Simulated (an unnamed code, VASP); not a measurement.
ZnS: VASP beside the unnamed code

Contents of POSCAR:

```
ZnS
1.0
    3.8227000000      0.0000000000      0.0000000000
   -1.9113500000      3.3105553110      0.0000000000
    0.0000000000      0.0000000000     12.5200000000
Zn S
4 4
Direct
    0.6666666667      0.3333333333      0.7500000000
    0.3333333333      0.6666666667      0.2500000000
    0.0000000000      0.0000000000      0.5000000000
    0.0000000000      0.0000000000      0.0000000000
    0.6666666667      0.3333333333      0.9375000000
    0.3333333333      0.6666666667      0.4375000000
    0.0000000000      0.0000000000      0.6875000000
    0.0000000000      0.0000000000      0.1875000000
```

Contents of INCAR.step1:

```
PREC = Accurate
ENCUT = 520
EDIFF = 1E-5
ISMEAR = -1
SIGMA = 0.05
LREAL = F
LASPH = T
NELM = 80
ALGO = Normal
ISIF = 2
LWAVE = T
NBANDS = 46
GGA = PE
KPAR = 8
```

File INCAR.step2:

```
PREC = Accurate
ENCUT = 520
EDIFF = 1E-6
ISMEAR = -1
SIGMA = 0.05
LREAL = F
LASPH = T
NELM = 80
ALGO = Normal
ISIF = 2
LWAVE = F
LCHARG = T
GGA = PE
LHFCALC = T
HFSCREEN = 0.2079
PRECFOCK = Fast
LVHAR = T
NBANDS = 46
ISTART = 1
KPAR = 8
```

The input KPOINTS:

```
Automatic mesh
0
Gamma
  6 6 2
```

input

```
crystal:
  lattice:
    - [3.8227, 0.0, 0.0]
    - [-1.91135, 3.310555311, 0.0]
    - [0.0, 0.0, 12.52]
  atoms:
    - { symbol: Zn, position: [0.6666666667, 0.3333333333, 0.75] }
    - { symbol: Zn, position: [0.3333333333, 0.6666666667, 0.25] }
    - { symbol: Zn, position: [0.0, 0.0, 0.5] }
    - { symbol: Zn, position: [0.0, 0.0, 0.0] }
    - { symbol: S, position: [0.6666666667, 0.3333333333, 0.9375] }
    - { symbol: S, position: [0.3333333333, 0.6666666667, 0.4375] }
    - { symbol: S, position: [0.0, 0.0, 0.6875] }
    - { symbol: S, position: [0.0, 0.0, 0.1875] }
hamiltonian:
  xc: hse06
  pseudopotentials: { kind: paw }
kpoints:
  mp_grid: { grid: [6, 6, 2] }
  band_path:
    path:
      - [[0.0, 0.0, 0.0], [0.5, 0.0, 0.0], [0.3333333333, 0.3333333333, 0.0], [0.0, 0.0, 0.0], [0.0, 0.0, 0.5], [0.5, 0.0, 0.5], [0.3333333333, 0.3333333333, 0.5], [0.0, 0.0, 0.5]]
      - [[0.5, 0.0, 0.5], [0.5, 0.0, 0.0]]
      - [[0.3333333333, 0.3333333333, 0.0], [0.3333333333, 0.3333333333, 0.5]]
    npoints: 4
scf:
  occupations: { method: fermi_dirac, width: 0.05 }
  n_extra_bands: 20
output:
  forces: true
  stress: true
  eigenvalues: true
  fatbands: false
```

Alike in both runs: functional HSE06; k mesh 6 × 6 × 2; occupations fermi-dirac, width 0.05 eV; no spin polarisation.

|  | VASP | unnamed code |
| --- | --- | --- |
| version | VASP 6.6.1 | unnamed code |
| potentials or method | VASP PAW PBE potentials, release 64 (Zn, S) | unnamed-code PAW |
| plane-wave cutoff (eV) | 520 | 420 |
| valence electrons in the cell | 72 | 72 |
| task | single point | band structure |

The unnamed code gave:

- gap on the k mesh at the Fermi level (eV): 3.35
- least direct gap on the mesh (eV): 3.35
- pressure (GPa): 0.6
- traceless stress, the component that is largest in VASP (GPa): -0.15
- rms of the force components (eV/Å): 0.013

**Question.** Estimate VASP's values.

**Answer.** gap on the k mesh at the Fermi level (eV): 3.34; least direct gap on the mesh (eV): 3.34; pressure (GPa): 0.7; traceless stress, the component that is largest in VASP (GPa): -0.15; rms of the force components (eV/Å): 0.013.

Atom by atom the forces differ by 0.000 eV/Å (rms over components). The functional is the same, so the differences come from potentials, cutoffs and numerics.

Cost of the runs:

- unnamed code: 186 s of wall time on 1 NVIDIA H100 GPU, with 2 threads of an AMD EPYC 7R13 (Zen 3).

Each time is that of a single run on a shared host, so it is rough. A time includes anything else that the run computed. The unnamed code was a development build.
